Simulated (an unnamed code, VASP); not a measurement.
Ni in VASP and in the unnamed code

```
Ni
1.0
     2.17401    0.00000    0.00000
    -1.08700    1.88275    0.00000
     0.00000    0.00000    3.56696
Ni
2
Cartesian
  0.0000 1.2552 0.8917
  1.0870 0.6276 2.6752
```

Change from the starting cell: volume scaled by 0.7, LAPW.

Alike in both runs: task single point; functional PBEsol; k mesh 18 × 18 × 10; occupations fermi-dirac, width 0.1 eV; collinear spin.

```csv
,VASP,unnamed code
version,VASP 6.6.1,unnamed code
potentials or method,"VASP PAW PBE potentials, release 64 (Ni), cutoff 520 eV","all-electron LAPW, scalar-relativistic"
```

The unnamed code gave:

| Item | Value |
| --- | --- |
| pressure (GPa) | 190.0 |
| net moment per atom (μB) | 0.49 |
| size of the moment on the site where the two differ most (μB) | 0.51 |

Q: Estimate VASP's values.

A: Pressure (GPa): 189.4; net moment per atom (μB): 0.49; size of the moment on the site where the two differ most (μB): 0.47.

VASP's potentials were made for PBE, not for PBEsol. Site moments also hang on the region over which each program counts them. Both programs put the cell under a high pressure, so it lies far from rest at this level. The unnamed code ran all-electron here, and VASP with PAW potentials.

Noted on VASP's run: the cell as given lies far from equilibrium.

How long it took:

|  | VASP | unnamed code |
| --- | --- | --- |
| wall time | not given | 115 s |
| run on | 1 core | 1 thread |
| processor | AMD EPYC 9R45 (Zen 5) | Arm Neoverse V1 |
| launch command | `mpirun -np 1 vasp_std > vasp.out` | `dft run input.yaml --threads 1 --pin off --max-ram 3072MiB --backend cpu --events-out ev --progress --plain --runs-dir out` |

Each run was timed once on a shared host, so it is rough. A run may also have computed things that aren't shown. The unnamed code was a development build. These times show the scale of the cost.
